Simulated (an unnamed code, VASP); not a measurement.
**NbPdSe3 in VASP and in the unnamed code**

```
CELL_PARAMETERS angstrom
5.51817 0.00000 0.00000
-2.75909 4.77888 0.00000
0.00000 0.00000 5.06356
ATOMIC_POSITIONS crystal
Nb 0.00000 0.00000 0.50000
Pd 0.00000 0.00000 0.00000
Se 0.50000 0.00000 0.50000
Se 0.00000 0.50000 0.50000
Se 0.50000 0.50000 0.50000
```

Alike in both runs: task relaxation of cell and atoms; functional PBE; k mesh 12 × 12 × 8; occupations gaussian, width 0.1 eV; no spin polarisation.

|  | VASP | unnamed code |
| --- | --- | --- |
| version | VASP 6.6.1 | unnamed code |
| potentials or method | VASP PAW PBE potentials, release 64 (Nb_sv, Pd, Se) | scalar-relativistic, plane waves, PAW |
| plane-wave cutoff (eV) | 600 | 420 |
| valence electrons in the cell | 41 | 79 |

The unnamed code gave:

```
gap on the k mesh at the Fermi level, each at its own relaxed structure (eV)  : none
relaxed volume (Å³/atom)                                                      : 26.71
relaxed length of the cell vector where the two differ most in proportion (Å) : 5.075
```

Question: What did VASP give for the same quantities?

Answer: gap on the k mesh at the Fermi level, each at its own relaxed structure (eV): none; relaxed volume (Å³/atom): 26.71; relaxed length of the cell vector where the two differ most in proportion (Å): 5.077.

A gap of «none» marks a metal or a gap that the smearing closes. VASP's potentials hold 41 valence electrons a cell and the unnamed code's 79, so a difference there can come from the potentials and not from the codes.

Time and hardware:

- unnamed code: 287 s of wall time on 1 thread of an Intel Xeon at 2.5 GHz (Skylake/Cascade Lake), started by `dft run input.yaml --threads 1 --pin off --max-ram 2560MiB --backend cpu --events-out ev --progress --plain --runs-dir out`.

Each run was timed once on a shared host, so it is rough. The unnamed code's time covers its whole relaxation, of 4 steps. The unnamed code was a development build. These times show the scale of the cost.
